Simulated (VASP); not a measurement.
# GaP (F-43m) in VASP: elastic constants with LDA

Aim: the elastic constants of GaP with LDA.

Program: VASP 6.6.1. These are calculated values, not measurements. Logs are shortened: lines on timing, memory, paths and dates and some standing lists are left out, and cuts for length are marked.

### 1 The cell of the first run

The structure is cubic, space group F-43m (No. 216). The conventional cell has a = 5.452 Å, b = 5.452 Å, c = 5.452 Å, α = 90.00°, β = 90.00°, γ = 90.00°. Ga (site symmetry -43m) has 4 P at 2.36 Å within 3.1 Å. Within 3.1 Å of P (site symmetry -43m) lie 4 Ga at 2.36 Å.

### 2 Elastic constants, LDA

File INCAR:

```
SYSTEM = GaP
ALGO     = Normal         ! electronic algorithm
EDIFF    = 1E-8           ! SCF threshold, eV
ENCUT    = 500            ! plane-wave cutoff, eV
GGA      = CA             ! functional
GGA_COMPAT= .FALSE.      
IBRION   = 6              ! ionic algorithm
ISIF     = 3              ! what is computed and relaxed
ISMEAR   = 0              ! smearing method
LASPH    = .TRUE.         ! aspherical terms in the spheres
LCHARG   = .FALSE.        ! write CHGCAR
LREAL    = .FALSE.        ! projectors in reciprocal space
LWAVE    = .FALSE.        ! write WAVECAR
NELM     = 120            ! most SCF steps
NFREE    = 2            
NSW      = 1              ! ionic steps
POTIM    = 0.015          ! step
PREC     = Accurate       ! precision mode
SIGMA    = 0.01           ! smearing width, eV
```

File KPOINTS:

```
k-points
0
G
  8 8 8
  0 0 0
```

File POSCAR:

```
GaP
1.0
    0.0000000000      2.7258124900      2.7258124900
    2.7258124900      0.0000000000      2.7258124900
    2.7258124900      2.7258124900      0.0000000000
Ga P
1 1
Direct
    0.0000000000      0.0000000000      0.0000000000
    0.7500000000      0.7500000000      0.7500000000
```

Potentials or basis: VASP PAW LDA potentials, release 64 (Ga_d, P).

Launch:

```console
> cat potpaw_LDA.64/Ga_d/POTCAR potpaw_LDA.64/P/POTCAR > POTCAR
> mpirun -np 1 vasp_std > vasp.out
```

OUTCAR:

```text
SYSTEM = GaP
   EDIFF = 1E-8
   ENCUT = 500
   GGA = CA
   IBRION = 6
   ISIF = 3
   ISMEAR = 0
   LASPH = .TRUE.
   LREAL = .FALSE.
   NELM = 120
   NFREE = 2
   NSW = 1
   POTIM = 0.015
   PREC = Accurate

 ion  position               nearest neighbor table
   1  0.000  0.000  0.000-   2 2.36   2 2.36   2 2.36   2 2.36
   2  0.750  0.750  0.750-   1 2.36   1 2.36   1 2.36   1 2.36

  LATTYP: Found a face centered cubic cell.
 ALAT       =     5.4516249800

  Lattice vectors:

 A1 = (   0.0000000000,   2.7258124900,   2.7258124900)
 A2 = (   2.7258124900,   0.0000000000,   2.7258124900)
 A3 = (   2.7258124900,   2.7258124900,   0.0000000000)

Analysis of symmetry for initial positions (statically):
=====================================================================
 Subroutine PRICEL returns:
 Original cell was already a primitive cell.

 Routine SETGRP: Setting up the symmetry group for a
 face centered cubic supercell.

 Subroutine GETGRP returns: Found 24 space group operations
 (whereof 24 operations were pure point group operations)
 out of a pool of 48 trial point group operations.

The static configuration has the point symmetry T_d .

Analysis of symmetry for dynamics (positions and initial velocities):
=====================================================================
 Subroutine PRICEL returns:
 Original cell was already a primitive cell.

 Routine SETGRP: Setting up the symmetry group for a
 face centered cubic supercell.

 Subroutine GETGRP returns: Found 24 space group operations
 (whereof 24 operations were pure point group operations)
 out of a pool of 48 trial point group operations.

The dynamic configuration has the point symmetry T_d .

 Subroutine INISYM returns: Found 24 space group operations
 (whereof 24 operations are pure point group operations),
 and found     1 'primitive' translations

----------------------------------------------------------------------------------------

                                     Primitive cell

  volume of cell :      40.5059

  direct lattice vectors                    reciprocal lattice vectors
     0.000000000  2.725812490  2.725812490    -0.183431546  0.183431546  0.183431546
     2.725812490  0.000000000  2.725812490     0.183431546 -0.183431546  0.183431546
     2.725812490  2.725812490  0.000000000     0.183431546  0.183431546 -0.183431546

  length of vectors
     3.854880992  3.854880992  3.854880992     0.317712758  0.317712758  0.317712758

  position of ions in fractional coordinates (direct lattice)
     0.000000000  0.000000000  0.000000000
     0.750000000  0.750000000  0.750000000

  ion indices of the primitive-cell ions
   primitive index   ion index
                 1           1
                 2           2

----------------------------------------------------------------------------------------

 KPOINTS: k-points

Automatic generation of k-mesh.
 Grid dimensions read from file:
 generate k-points for:    8    8    8

 Generating k-lattice:

  Cartesian coordinates                     Fractional coordinates (reciprocal lattice)
    -0.022928943  0.022928943  0.022928943     0.125000000  0.000000000  0.000000000
[... 111 lines left out ...]

  FORCE on cell =-STRESS in cart. coord.  units (eV):
  Direction    XX          YY          ZZ          XY          YZ          ZX
  --------------------------------------------------------------------------------------
  -------------------------------------------------------------------------------------
  Total       -0.6833106     -0.6833106     -0.6833106      0.0000000      0.0000000     -0.0000000
  in kB      -27.0278083    -27.0278083    -27.0278083      0.0000000      0.0000000     -0.0000000
  external PRESSURE =     -27.0278083 kB  Pullay stress =       0.0000000 kB
[... 89 lines left out ...]
  FREE ENERGIE OF THE ION-ELECTRON SYSTEM (eV)
  ---------------------------------------------------
  free  energy   TOTEN  =       -10.4462544226 eV

  energy  without entropy=      -10.4462544226  energy(sigma->0) =      -10.44625442

[... ionic steps 4 to 14 ...]

--------------------------------------- Ionic step       15  -------------------------------------------

 number of electron      18.0000009 magnetization

------------------------ aborting loop because EDIFF is reached ----------------------------------------
[... 67 lines left out ...]
--------------------------------------- Ionic step       17  -------------------------------------------

 number of electron      18.0000016 magnetization

 Free energy of the ion-electron system (eV)
  ---------------------------------------------------
  ext. energy  EPLUGINS =         0.00000000
  ---------------------------------------------------
  free energy    TOTEN  =       -10.43866904 eV

  energy without entropy =      -10.43866904  energy(sigma->0) =      -10.43866904

 E-fermi :   4.6504     XC(G=0): -10.1613

 val. band max:        4.5444131656   @ k =   0.0000   0.0000   0.0000
 cond. band min:       5.9882906627   @ k =   0.0000   0.5000   0.5000
 fundamental gap:      1.4438774971
 Fermi energy:         4.6503561586

 k-point     1 :       0.0000    0.0000    0.0000
  band No.  band energies     occupation
      1     -10.2079      2.00000
      2     -10.2060      2.00000
      3     -10.2036      2.00000
      4     -10.1079      2.00000
      5     -10.1079      2.00000
      6      -8.0060      2.00000
      7       4.4522      2.00000
      8       4.4994      2.00000
      9       4.5444      2.00000
     10       6.1306      0.00000
     11       8.2651      0.00000
     12       8.2907      0.00000
     13       8.3187      0.00000
[... 354 lines left out ...]
  band No.  band energies     occupation
      1     -10.2869      2.00000
      2     -10.1764      2.00000
      3     -10.1643      2.00000
      4     -10.1129      2.00000
      5     -10.1006      2.00000
      6      -5.5230      2.00000
      7      -1.9599      2.00000
      8       1.2602      2.00000
      9       2.5199      2.00000
     10       7.8310      0.00000
     11       8.6429      0.00000
     12      10.8784      0.00000
     13      12.2942      0.00000

 [... further k-points ...]

------------------------ aborting loop because EDIFF is reached ----------------------------------------

  FORCE on cell =-STRESS in cart. coord.  units (eV):
  Direction    XX          YY          ZZ          XY          YZ          ZX
  --------------------------------------------------------------------------------------
  -------------------------------------------------------------------------------------
  Total       -0.6825246     -0.6802310     -0.6802310      0.0000000     -0.1013098      0.0000000
  in kB      -26.9967174    -26.9059964    -26.9059964      0.0000000     -4.0072270      0.0000000
  external PRESSURE =     -26.9362367 kB  Pullay stress =       0.0000000 kB
[... 17 lines left out ...]
  FREE ENERGIE OF THE ION-ELECTRON SYSTEM (eV)
  ---------------------------------------------------
  free  energy   TOTEN  =       -10.4386690428 eV

  energy  without entropy=      -10.4386690428  energy(sigma->0) =      -10.43866904

 INTERNAL STRAIN TENSORS FROM STRAINED CELLS
 ============================================

 INTERNAL STRAIN TENSOR FOR ION    1 for displacements in x,y,z  (eV/Angst):
          X           Y           Z          XY          YZ          ZX
  --------------------------------------------------------------------------------
  x    -0.00000    -0.00000    -0.00000    -0.00000    -6.76698    -0.00000
  y    -0.00000    -0.00000    -0.00000    -0.00000     0.00000    -6.76671
  z    -0.00000    -0.00000    -0.00000    -6.76645     0.00000     0.00000

 INTERNAL STRAIN TENSORS FROM DISPLACED ATOMS
 ============================================

 INTERNAL STRAIN TENSOR FOR ION    1 for displacements in x,y,z  (eV/Angst):
          X           Y           Z          XY          YZ          ZX
  --------------------------------------------------------------------------------
  x     0.00000     0.00000     0.00000     0.00000    -6.76457     0.00000
  y     0.00000    -0.00000     0.00000     0.00000     0.00000    -6.76457
  z     0.00000     0.00000     0.00000    -6.76457     0.00000     0.00000

 INTERNAL STRAIN TENSOR FOR ION    2 for displacements in x,y,z  (eV/Angst):
          X           Y           Z          XY          YZ          ZX
  --------------------------------------------------------------------------------
  x     0.00000     0.00000     0.00000     0.00000     6.75737     0.00000
  y     0.00000     0.00000     0.00000     0.00000     0.00000     6.75737
  z     0.00000     0.00000     0.00000     6.75737     0.00000     0.00000

 Eigenvectors and eigenvalues of the dynamical matrix
 ----------------------------------------------------

   1 f  =   10.507499 THz    66.020564 2PiTHz  350.492444 cm-1    43.455505 meV
             X         Y         Z           dx          dy          dz
      0.000000  0.000000  0.000000     0.555178    0.000000   -0.000000
      4.088719  4.088719  4.088719    -0.831732   -0.000000   -0.000000
[... 21 lines left out ...]
   6 f/i=    0.007128 THz     0.044785 2PiTHz    0.237759 cm-1     0.029478 meV
             X         Y         Z           dx          dy          dz
      0.000000  0.000000  0.000000     0.297031    0.039507    0.775880
      4.088719  4.088719  4.088719     0.198267    0.026371    0.517897

--------------------------------------------------------------------------------------------------------

 ELASTIC MODULI CONTR FROM IONIC RELAXATION (kBar)
 Direction    XX          YY          ZZ          XY          YZ          ZX
 --------------------------------------------------------------------------------
 XX          -0.0000     -0.0000     -0.0000     -0.0000     -0.0000     -0.0000
 YY          -0.0000     -0.0000     -0.0000     -0.0000     -0.0000     -0.0000
 ZZ          -0.0000     -0.0000     -0.0000      0.0000     -0.0000     -0.0000
 XY          -0.0000     -0.0000      0.0000   -186.5138     -0.0000     -0.0000
 YZ          -0.0000     -0.0000     -0.0000     -0.0000   -186.5138     -0.0000
 ZX          -0.0000     -0.0000     -0.0000     -0.0000     -0.0000   -186.5138
 --------------------------------------------------------------------------------

 TOTAL ELASTIC MODULI (kBar)
 Direction    XX          YY          ZZ          XY          YZ          ZX
 --------------------------------------------------------------------------------
 XX        1325.1461    544.4237    544.4237     -0.0000     -0.0000     -0.0000
 YY         544.4237   1325.1461    544.4237     -0.0000     -0.0000     -0.0000
 ZZ         544.4237    544.4237   1325.1461     -0.0000     -0.0000     -0.0000
 XY          -0.0000     -0.0000     -0.0000    683.0539     -0.0000     -0.0000
 YZ          -0.0000     -0.0000     -0.0000     -0.0000    683.0539     -0.0000
 ZX          -0.0000     -0.0000     -0.0000     -0.0000     -0.0000    683.0539
 --------------------------------------------------------------------------------
```

It took 14 min on 1 thread of Intel Xeon 8259CL, shared host; peak memory 0.26 GiB.

Results:

```
Elastic constants C11, C12, C44                         : 130, 52, 68 GPa
Voigt bulk modulus                                      : 78 GPa
Highest phonon frequency at Γ, LO-TO splitting left out : 350 cm⁻¹
```

Phonon frequencies in cm⁻¹ (negative: imaginary):
```tsv
q point	frequencies
(0.000, 0.000, 0.000)	0 0 0 350 350 350
```

Elastic tensor in Voigt notation (GPa, in the Cartesian axes of the cell as first typed):
```
130  52  52   0   0   0
 52 130  52   0   0   0
 52  52 130   0   0   0
  0   0   0  68   0   0
  0   0   0   0  68   0
  0   0   0   0   0  68
```

Clamped-ion elastic tensor (GPa):
```
130  52  52   0   0   0
 52 130  52   0   0   0
 52  52 130   0   0   0
  0   0   0  87   0   0
  0   0   0   0  87   0
  0   0   0   0   0  87
```

On the elastic constants: the cell is under a tension of 2.7 GPa (a pressure of −2.7 GPa), the mean of the first three numbers on the first "in kB" line of OUTCAR. By the convention of its IBRION = 6 tables, VASP leaves the pressure out of the nine constants of the upper-left block (C11, C12, …, C33). The slopes of stress against strain, which give the moduli and decide stability, include it. So 2.7 GPa was taken from those nine, and the others, such as C44, are unchanged. That makes C11 130 GPa in place of 133, and the Voigt bulk modulus 78 GPa in place of 80. The table in the OUTCAR excerpt is as VASP printed it.

Caveat: the cell is under stress, which shifts elastic constants.
